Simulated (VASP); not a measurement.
ZnS, 2 atoms in the cell. Symmetry: F-43m, No. 216, cubic system. Conventional cell: a = 5.442 Å, b = 5.442 Å, c = 5.442 Å, α = 90.00°, β = 90.00°, γ = 90.00°. Within 3.1 Å of Zn (site symmetry -43m) lie 4 S at 2.36 Å. S (site symmetry -43m) has 4 Zn at 2.36 Å within 3.1 Å. 

```yaml
Program: VASP 6.6.1
Task: single point
Functional: PBE
Potentials_or_basis: VASP PAW PBE potentials, release 64 (Zn, S)
Cutoff: 500 eV
k_mesh: 8 × 8 × 8
Occupations: gaussian, width 0.02 eV
Spin: no spin polarisation
Dipole_correction: no
Further_INCAR_settings: ALGO = Normal; EDIFF = 1e-06; NBANDS = 16
```

Potentials or basis: VASP PAW PBE potentials, release 64 (Zn, S).

Run with:

```bash
$ cat potpaw_PBE.64/Zn/POTCAR potpaw_PBE.64/S/POTCAR > POTCAR
$ mpirun -np 1 vasp_std > vasp.out
```

Hardware: 1 thread of Intel Xeon 8259CL, with other jobs on the host.

Q: Estimate the wall time of this run.

A: Run time: 28 s on 1 thread of Intel Xeon 8259CL, on a shared host, peak memory 0.16 GiB. Counts: scf iterations 12, k points 29.
